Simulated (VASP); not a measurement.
Ta2Al5: single point with PBE

Ta2Al5:

```xyz
7
Lattice="2.7825 -4.5883 0.0000 2.7825 4.5883 0.0000 0.0000 0.0000 5.3260" Properties=species:S:1:pos:R:3 pbc="T T T"
Ta    1.3913    2.2941    0.0000
Ta    1.3913   -2.2941    0.0000
Al    1.3913    2.2941    2.6630
Al    1.3913   -2.2941    2.6630
Al    0.0000    0.0000    4.0290
Al    0.0000    0.0000    1.2970
Al    2.7825    0.0000    0.0000
```

The cell was generated, and may not be a known phase.

| Item | Value |
| --- | --- |
| Program | VASP 6.6.1 |
| Task | single point |
| Functional | PBE |
| Potentials or basis | VASP PAW PBE potentials, release 64 (Ta_pv, Al) |
| Cutoff | 500 eV |
| k mesh | 4 × 4 × 3 |
| Occupations | gaussian, width 0.2 eV |
| Spin | no spin polarisation |

The pressure is -0.2 GPa and the largest force is 0.019 eV/Å. The band gap on the k mesh is zero (an odd number of electrons rules out a gap without spin polarisation).

Forces on the atoms (eV/Å):
```
Ta   0.000  0.000  0.000
Ta   0.000  0.000  0.000
Al   0.000  0.000  0.000
Al   0.000  0.000  0.000
Al   0.000  0.000  0.019
Al   0.000  0.000 -0.019
Al   0.000  0.000  0.000
```

Stress tensor (GPa, compression positive):
```
-0.34  0.00  0.00
 0.00  0.31  0.00
 0.00  0.00 -0.42
```

Levels at points of the mesh, in eV from the Fermi level:
```tsv
k point	band 15	band 16	band 17	band 18	band 19	band 20	band 21	band 22	band 23	band 24
(0.00, 0.00, 0.00)	-2.14	-1.24	-1.12	-0.85	-0.33	0.82	2.40	2.64	2.70	2.88
(0.50, 0.00, 0.00)	-1.24	-1.08	-0.59	-0.53	-0.20	0.48	1.85	2.14	2.15	2.22
(0.50, 0.50, 0.00)	-2.05	-1.93	-1.56	-0.56	0.08	0.96	1.00	2.32	2.75	3.11
```

Wall time 63 s on 1 thread of Intel Xeon 8481C, on a shared host, peak memory 0.25 GiB.

Caveat: the k points lie up to 0.39 Å⁻¹ apart, too coarse for converged energies and pressures of a metal; spin-orbit coupling is left out, which moves the levels of the heavy elements.
